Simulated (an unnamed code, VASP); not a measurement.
# One calculation of C, two programs

```
C
1.0
     0.01989    1.77007    1.77007
     1.77007    0.01989    1.77007
     1.77007    1.77007    0.01989
C
2
Cartesian
  0.0007 0.0007 0.0007
  0.8893 0.8893 0.8893
```

Change from the starting cell: strained cell.

Alike in both runs: task relaxation of the atoms; functional PBEsol; k mesh 9 × 9 × 9; occupations gaussian, width 0.02 eV; no spin polarisation.

|  | VASP | unnamed code |
| --- | --- | --- |
| version | VASP 6.6.1 | unnamed code |
| potentials or method | VASP PAW PBE potentials, release 64 (C) | scalar-relativistic, plane waves, PAW |
| plane-wave cutoff (eV) | 520 | 600 |
| valence electrons in the cell | 8 | 8 |

```tsv
	VASP	unnamed code	unnamed code less VASP
gap on the k mesh at the Fermi level, each at its own relaxed structure (eV)	4.09	4.10	+0.009
```

VASP's potentials were made for PBE, not for PBEsol, and the unnamed code warns of the same on its side. The unnamed code's warnings: stress scf threshold loose.

Cost of the runs:

|  | VASP | unnamed code |
| --- | --- | --- |
| wall time | not given | 0.45 s |
| run on | 1 core | 4 threads |
| processor | Intel Xeon 8259CL | Intel Xeon 6975P-C (Granite Rapids) |
| launch command | `mpirun -np 1 vasp_std > vasp.out` | `dft run input.yaml --threads 4 --pin off --max-ram 10240MiB --backend cpu --events-out ev --progress --plain --runs-dir out` |

Each run was timed once on a host shared with other jobs, which can slow it. The unnamed code's time covers its whole relaxation, of 2 steps. The unnamed code was a development build. These times show the scale of the cost.
